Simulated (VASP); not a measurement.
# Ga4SbAs3 (P-4m2) in VASP: further runs

Ga4SbAs3 is run at these levels: PBE, r2SCAN; tasks: single point.

Everything below comes from runs of VASP 6.6.1. Logs are shortened: lines on timing, memory, paths and dates and some standing lists are left out, and cuts for length are marked.

### 1 The cell of the first run

Symmetry: P-4m2, No. 115, tetragonal system. The conventional cell has a = 4.096 Å, b = 4.096 Å, c = 11.538 Å, α = 90.00°, β = 90.00°, γ = 90.00°. Within 3.3 Å of As (site symmetry 2mm) lie 4 Ga at 2.48 Å. Within 3.3 Å of As (site symmetry -4m2) lie 4 Ga at 2.47 Å. Ga (site symmetry 2mm) has 4 As at 2.47 to 2.48 Å within 3.3 Å. Ga (site symmetry 2mm) has 2 As at 2.48 Å and 2 Sb at 2.60 Å within 3.3 Å. Sb (site symmetry -4m2) has 4 Ga at 2.60 Å within 3.4 Å.

### 2 Single point, PBE

File INCAR:

```
SYSTEM = Ga4SbAs3
  PREC = Accurate
  ENCUT = 500
  EDIFF = 1E-6
  ISMEAR = -1
  SIGMA = 0.02
  LREAL = .False.
  LASPH = .True.
  NELM = 120
  ALGO = Normal
  ISIF = 2
  LWAVE = .False.
  LCHARG = .True.
  GGA = PE
  LELF = .True.
  LVHAR = .True.
  NBANDS = 46
  GGA_COMPAT = .False.
```

File KPOINTS:

```
Automatic mesh
0
Gamma
  6 6 2
  0 0 0
```

File POSCAR:

```
Ga4SbAs3
1.0
    4.0964439607      0.0000000000      0.0000000000
    0.0000000000      4.0964439607      0.0000000000
    0.0000000000      0.0000000000     11.5381501036
As Ga Sb
3 4 1
Direct
    0.0000000000      0.0000000000      0.2407500745
    0.5000000000      0.5000000000      0.0000000000
    0.0000000000      0.0000000000      0.7592499255
    0.0000000000      0.5000000000      0.1202596113
    0.5000000000      0.0000000000      0.8797403887
    0.0000000000      0.5000000000      0.6387057181
    0.5000000000      0.0000000000      0.3612942819
    0.5000000000      0.5000000000      0.5000000000
```

Potentials or basis: VASP PAW PBE potentials, release 64 (As, Ga_d, Sb).

Command:

```
$ cat potpaw_PBE.64/As/POTCAR potpaw_PBE.64/Ga_d/POTCAR potpaw_PBE.64/Sb/POTCAR > POTCAR
$ mpirun -np 1 vasp_std > vasp.out
```

OUTCAR:

```text
SYSTEM = Ga4SbAs3
   PREC = Accurate
   ENCUT = 500
   EDIFF = 1E-6
   ISMEAR = -1
   LREAL = .False.
   LASPH = .True.
   NELM = 120
   ISIF = 2
   GGA = PE

 ion  position               nearest neighbor table
   1  0.000  0.000  0.241-   4 2.48   4 2.48   7 2.48   7 2.48
   2  0.500  0.500  0.000-   4 2.47   5 2.47   5 2.47   4 2.47
   3  0.000  0.000  0.759-   5 2.48   5 2.48   6 2.48   6 2.48
   4  0.000  0.500  0.120-   2 2.47   2 2.47   1 2.48   1 2.48
   5  0.500  0.000  0.880-   2 2.47   2 2.47   3 2.48   3 2.48
   6  0.000  0.500  0.639-   3 2.48   3 2.48   8 2.60   8 2.60
   7  0.500  0.000  0.361-   1 2.48   1 2.48   8 2.60   8 2.60
   8  0.500  0.500  0.500-   6 2.60   7 2.60   7 2.60   6 2.60

  LATTYP: Found a simple tetragonal cell.
 ALAT       =     4.0964439607
 C/A-ratio  =     2.8166258868

  Lattice vectors:

 A1 = (   4.0964439607,   0.0000000000,   0.0000000000)
 A2 = (   0.0000000000,   4.0964439607,   0.0000000000)
 A3 = (   0.0000000000,   0.0000000000,  11.5381501036)

Analysis of symmetry for initial positions (statically):
=====================================================================
 Subroutine PRICEL returns:
 Original cell was already a primitive cell.

 Routine SETGRP: Setting up the symmetry group for a
 simple tetragonal supercell.

 Subroutine GETGRP returns: Found  8 space group operations
 (whereof  8 operations were pure point group operations)
 out of a pool of 16 trial point group operations.

The static configuration has the point symmetry D_2d.

Analysis of symmetry for dynamics (positions and initial velocities):
=====================================================================
 Subroutine PRICEL returns:
 Original cell was already a primitive cell.

 Routine SETGRP: Setting up the symmetry group for a
 simple tetragonal supercell.

 Subroutine GETGRP returns: Found  8 space group operations
 (whereof  8 operations were pure point group operations)
 out of a pool of 16 trial point group operations.

The dynamic configuration has the point symmetry D_2d.

 Subroutine INISYM returns: Found  8 space group operations
 (whereof  8 operations are pure point group operations),
 and found     1 'primitive' translations

----------------------------------------------------------------------------------------

                                     Primitive cell

  volume of cell :     193.6200

  direct lattice vectors                    reciprocal lattice vectors
     4.096443961  0.000000000  0.000000000     0.244114166  0.000000000  0.000000000
     0.000000000  4.096443961  0.000000000     0.000000000  0.244114166  0.000000000
     0.000000000  0.000000000 11.538150104     0.000000000  0.000000000  0.086669006

  length of vectors
     4.096443961  4.096443961 11.538150104     0.244114166  0.244114166  0.086669006

  position of ions in fractional coordinates (direct lattice)
     0.000000000  0.000000000  0.240750074
     0.500000000  0.500000000  0.000000000
     0.000000000  0.000000000  0.759249926
     0.000000000  0.500000000  0.120259611
     0.500000000  0.000000000  0.879740389
     0.000000000  0.500000000  0.638705718
     0.500000000  0.000000000  0.361294282
     0.500000000  0.500000000  0.500000000

  ion indices of the primitive-cell ions
   primitive index   ion index
                 1           1
                 2           2
                 3           3
                 4           4
                 5           5
                 6           6
                 7           7
                 8           8

----------------------------------------------------------------------------------------

 KPOINTS: Automatic mesh

Automatic generation of k-mesh.
 Grid dimensions read from file:
 generate k-points for:    6    6    2

 Generating k-lattice:

  Cartesian coordinates                     Fractional coordinates (reciprocal lattice)
     0.040685694  0.000000000  0.000000000     0.166666667  0.000000000  0.000000000
     0.000000000  0.040685694  0.000000000     0.000000000  0.166666667  0.000000000
     0.000000000  0.000000000  0.043334503     0.000000000  0.000000000  0.500000000

  Length of vectors
     0.040685694  0.040685694  0.043334503

  Shift w.r.t. Gamma in fractional coordinates (k-lattice)
     0.000000000  0.000000000  0.000000000

 Subroutine IBZKPT returns following result:
 ===========================================

 Found     20 irreducible k-points:

 Following reciprocal coordinates:
            Coordinates               Weight
  0.000000  0.000000  0.000000      1.000000
  0.166667  0.000000  0.000000      4.000000
  0.333333  0.000000  0.000000      4.000000
  0.500000  0.000000  0.000000      2.000000
  0.166667  0.166667  0.000000      4.000000
  0.333333  0.166667  0.000000      8.000000
[... 12 lines left out ...]
  0.500000  0.333333  0.500000      4.000000
  0.500000  0.500000  0.500000      1.000000
   k-points           NKPTS =     20   k-points in BZ     NKDIM =     20   number of bands    NBANDS=     46
   number of dos      NEDOS =    301   number of ions     NIONS =      8
   total plane-waves  NPLWV =  75600
   dimension x,y,z NGX =    30 NGY =   30 NGZ =   84
   dimension x,y,z NGXF=    60 NGYF=   60 NGZF=  168
   ions per type =               3   4   1
   NGX,Y,Z   is equivalent  to a cutoff of  12.17, 12.17, 12.10 a.u.
   NGXF,Y,Z  is equivalent  to a cutoff of  24.35, 24.35, 24.21 a.u.
 SYSTEM =  Ga4SbAs3
   PREC   = accura    normal or accurate (medium, high low for compatibility)
   ISTART =      0    job   : 0-new  1-cont  2-samecut
   ICHARG =      2    charge: 1-file 2-atom 10-const
   ISPIN  =      1    spin polarized calculation?
   LNONCOLLINEAR =      F non collinear calculations
   LSORBIT =      F    spin-orbit coupling
   LASPH  =      T    aspherical Exc in radial PAW
   ENCUT  =  500.0 eV  36.75 Ry    6.06 a.u.   7.47  7.47 21.04*2*pi/ulx,y,z
   NELM   =    120;   NELMIN=  2; NELMDL= -5     # of ELM steps
   EDIFF  = 0.1E-05   stopping-criterion for ELM
   LREAL  =      F    real-space projection
   EDIFFG = 0.1E-04   stopping-criterion for IOM
   NSW    =      0    number of steps for IOM
   IBRION =     -1    ionic relax: 0-MD 1-quasi-New 2-CG
   NFREE  =      0    steps in history (QN), initial steepest desc. (CG)
   ISIF   =      2    stress and relaxation
   ISYM   =      2    0-nonsym 1-usesym 2-fastsym
   POTIM  = 0.5000    time-step for ionic-motion
   TEBEG  =    0.0;   TEEND  =   0.0 temperature during run
   PSTRESS=    0.0 pullay stress
   NELECT =      72.0000    total number of electrons
   NUPDOWN=      -1.0000    fix difference up-down
   EMIN   =  10.00;   EMAX   =-10.00  energy-range for DOS
   EFERMI =   0.00;   METHOD = LEGACY
   ISMEAR =    -1;   SIGMA  =   0.02  broadening in eV -4-tet -1-fermi 0-gaus
   EFERMI_NEDOS =   21; number of points for ismear=-14 and -15
   IALGO  =     38    algorithm
   IMIX   =      4    mixing-type and parameters
     AMIX     =   0.40;   BMIX     =  1.00
     AMIX_MAG =   1.60;   BMIX_MAG =  1.00
  volume/ion in A,a.u.               =      24.20       163.33
  Fermi-wavevector in a.u.,A,eV,Ry     =   1.177251  2.224681 18.856573  1.385919
  Thomas-Fermi vector in A             =   2.313600
   LORBIT       =      0    0 simple, 1 ext, 2 COOP (PROOUT), +10 PAW based schemes
   GGA     = PE    functional components
   LHFCALC =     F    Hartree Fock is set to
   AEXX    =    0.0000 exact exchange contribution
   IVDW    =     0    specifies the selected vdW correction
   LEPSILON=     F    determine dielectric tensor
   LRPA    =     F    only Hartree local field effects (RPA)
 non-spin polarized calculation
  energy-cutoff  :      500.00
  volume of cell :      193.62
 maximum number of plane-waves:      4963
 NGX is ok and might be reduce to    30
   NGX = 15   NGY = 15   NGZ = 43

 number of electron      72.0000053 magnetization

 Free energy of the ion-electron system (eV)
  ---------------------------------------------------
  ext. energy  EPLUGINS =         0.00000000
  ---------------------------------------------------
  free energy    TOTEN  =       -31.92133850 eV

  energy without entropy =      -31.92091964  energy(sigma->0) =      -31.92112907

 E-fermi :   4.3211     XC(G=0):  -9.4278

 val. band max:        4.2625977485   @ k =   0.0000   0.0000   0.0000
 cond. band min:       4.3642581033   @ k =   0.0000   0.0000   0.0000
 fundamental gap:      0.1016603547
 Fermi energy:         4.3211430850

 k-point     1 :       0.0000    0.0000    0.0000
  band No.  band energies     occupation
      1     -10.8297      2.00000
      2     -10.7820      2.00000
      3     -10.7432      2.00000
      4     -10.7432      2.00000
      5     -10.7207      2.00000
      6     -10.7207      2.00000
[... 38 lines left out ...]
     45       7.6402      0.00000
     46       7.7065      0.00000

 k-point     2 :       0.1667    0.0000    0.0000
  band No.  band energies     occupation
      1     -10.8260      2.00000
      2     -10.7833      2.00000
      3     -10.7569      2.00000
      4     -10.7414      2.00000
      5     -10.7247      2.00000
      6     -10.7222      2.00000
[... 38 lines left out ...]
     45       8.1002      0.00000
     46       8.6249      0.00000

 k-point     3 :       0.3333    0.0000    0.0000
  band No.  band energies     occupation
      1     -10.8201      2.00000
      2     -10.7930      2.00000
      3     -10.7753      2.00000
      4     -10.7370      2.00000
      5     -10.7272      2.00000
      6     -10.7261      2.00000
[... 822 lines left out ...]
     45      10.5053      0.00000
     46      10.6496      0.00000

 k-point    20 :       0.5000    0.5000    0.5000
  band No.  band energies     occupation
      1     -10.8428      2.00000
      2     -10.8183      2.00000
      3     -10.8097      2.00000
      4     -10.7260      2.00000
      5     -10.7084      2.00000
      6     -10.7045      2.00000
[... 38 lines left out ...]
     45      11.5715      0.00000
     46      11.8166      0.00000

------------------------ aborting loop because EDIFF is reached ----------------------------------------

  FORCE on cell =-STRESS in cart. coord.  units (eV):
  Direction    XX          YY          ZZ          XY          YZ          ZX
  --------------------------------------------------------------------------------------
  -------------------------------------------------------------------------------------
  Total        3.1864163      3.1864163      3.1759832      0.0000000      0.0000000      0.0000000
  in kB       26.3671310     26.3671310     26.2807987      0.0000000      0.0000000      0.0000000
  external PRESSURE =      26.3383536 kB  Pullay stress =       0.0000000 kB

 VOLUME and BASIS-vectors are now :
 -----------------------------------------------------------------------------
  energy-cutoff  :      500.00
  volume of cell :      193.62
      direct lattice vectors                 reciprocal lattice vectors
     4.096443961  0.000000000  0.000000000     0.244114166  0.000000000  0.000000000
     0.000000000  4.096443961  0.000000000     0.000000000  0.244114166  0.000000000
     0.000000000  0.000000000 11.538150104     0.000000000  0.000000000  0.086669006

 POSITION                                       TOTAL-FORCE (eV/Angst)
 -----------------------------------------------------------------------------------
      0.00000      0.00000      2.77781         0.000000      0.000000      0.009419
      2.04822      2.04822      0.00000         0.000000      0.000000      0.000000
      0.00000      0.00000      8.76034         0.000000      0.000000     -0.009419
      0.00000      2.04822      1.38757         0.000000      0.000000      0.001401
      2.04822      0.00000     10.15058        -0.000000      0.000000     -0.001401
      0.00000      2.04822      7.36948         0.000000      0.000000      0.007259
      2.04822      0.00000      4.16867         0.000000      0.000000     -0.007259
      2.04822      2.04822      5.76908         0.000000     -0.000000      0.000000
 -----------------------------------------------------------------------------------
    total drift:                                0.000000     -0.000000      0.000000

  FREE ENERGIE OF THE ION-ELECTRON SYSTEM (eV)
  ---------------------------------------------------
  free  energy   TOTEN  =       -31.9213385007 eV

  energy  without entropy=      -31.9209196390  energy(sigma->0) =      -31.92112907
```

Run time: 3 min. Hardware: 1 thread of Intel Xeon 6975P-C, shared host; peak memory 0.35 GiB.

Results:

```yaml
Free_energy: -31.9213 eV
Pressure: 2.6 GPa
Largest_force: 0.009 eV/Å
Band_gap_on_the_k_mesh: 0.10 eV, direct
```

Forces in eV/Å, atoms in the order of the input:
```
As   0.000  0.000  0.009
As   0.000  0.000  0.000
As   0.000  0.000 -0.009
Ga   0.000  0.000  0.001
Ga   0.000  0.000 -0.001
Ga   0.000  0.000  0.007
Ga   0.000  0.000 -0.007
Sb   0.000  0.000  0.000
```

Levels at points of the mesh, in eV from the valence-band top:
| k point | band 34 | band 35 | band 36 | band 37 | band 38 | band 39 |
| --- | --- | --- | --- | --- | --- | --- |
| (0.00, 0.00, 0.00) | -0.11 | 0.00 | 0.00 | 0.10 | 1.21 | 1.28 |
| (0.50, 0.00, 0.00) | -1.25 | -1.20 | -0.50 | 0.47 | 0.84 | 2.13 |
| (0.50, 0.50, 0.00) | -2.71 | -2.71 | -2.58 | 1.27 | 1.35 | 1.35 |
| (0.00, 0.00, 0.50) | -0.99 | -0.42 | -0.42 | 1.10 | 1.14 | 1.83 |
| (0.50, 0.00, 0.50) | -1.56 | -1.54 | -0.50 | 1.49 | 1.59 | 1.66 |
| (0.50, 0.50, 0.50) | -3.10 | -3.06 | -2.87 | 2.28 | 2.28 | 2.30 |

Caveat: spin-orbit coupling is left out, which moves the levels of the heavy elements.

### 3 Single point, PBE

This run uses another cell than the first one, of 25.25 Å³/atom, 1.043 times its volume.

File INCAR:

```
SYSTEM = Ga4SbAs3
  ALGO = Normal
  EDIFF = 1E-6
  ENCUT = 500
  GGA = PE
  GGA_COMPAT = .False.
  ISIF = 2
  ISMEAR = -1
  LASPH = .True.
  LCHARG = .False.
  LREAL = .False.
  LWAVE = .False.
  NBANDS = 46
  NELM = 120
  PREC = Accurate
  SIGMA = 0.02
```

File KPOINTS:

```
k-points
0
Gamma
  6 6 2
  0 0 0
```

File POSCAR:

```
Ga4SbAs3
1.0
    4.1528468119      0.0000000000      0.0000000000
    0.0000000000      4.1528468119      0.0000000000
    0.0000000000      0.0000000000     11.7122362432
As Ga Sb
3 4 1
Direct
    0.0000000000      0.0000000000      0.2409519251
    0.5000000000      0.5000000000      0.0000000000
    0.0000000000      0.0000000000      0.7590480749
    0.0000000000      0.5000000000      0.1203080679
    0.5000000000      0.0000000000      0.8796919321
    0.0000000000      0.5000000000      0.6386163402
    0.5000000000      0.0000000000      0.3613836598
    0.5000000000      0.5000000000      0.5000000000
```

Potentials or basis: VASP PAW PBE potentials, release 64 (As, Ga_d, Sb).

Command:

```
$ cat potpaw_PBE.64/As/POTCAR potpaw_PBE.64/Ga_d/POTCAR potpaw_PBE.64/Sb/POTCAR > POTCAR
$ mpirun -np 1 vasp_std > vasp.out
```

It took 3.1 min on 1 thread of Intel Xeon 6975P-C, shared host; peak memory 0.37 GiB.

The run converged. Its results:

```
Free energy            : -31.9937 eV
Pressure               : 0.1 GPa
Band gap on the k mesh : zero (filled and empty bands touch)
```

Forces in eV/Å, atoms in the order of the input:
```
As   0.000  0.000 -0.001
As   0.000  0.000  0.000
As   0.000  0.000  0.001
Ga   0.000  0.000  0.002
Ga   0.000  0.000 -0.002
Ga   0.000  0.000 -0.003
Ga   0.000  0.000  0.003
Sb   0.000  0.000  0.000
```

Levels at points of the mesh, in eV from the Fermi level:
```tsv
k point	band 34	band 35	band 36	band 37	band 38	band 39
(0.00, 0.00, 0.00)	-0.17	-0.11	0.00	0.00	1.25	1.36
(0.50, 0.00, 0.00)	-1.19	-1.14	-0.47	0.38	0.73	2.06
(0.50, 0.50, 0.00)	-2.57	-2.57	-2.44	1.34	1.37	1.37
(0.00, 0.00, 0.50)	-0.93	-0.39	-0.39	1.14	1.21	1.71
(0.50, 0.00, 0.50)	-1.47	-1.45	-0.48	1.39	1.49	1.56
(0.50, 0.50, 0.50)	-2.94	-2.89	-2.72	2.25	2.25	2.32
```

Caveat: spin-orbit coupling is left out, which moves the levels of the heavy elements.

(Continued in part 2 of 2.)
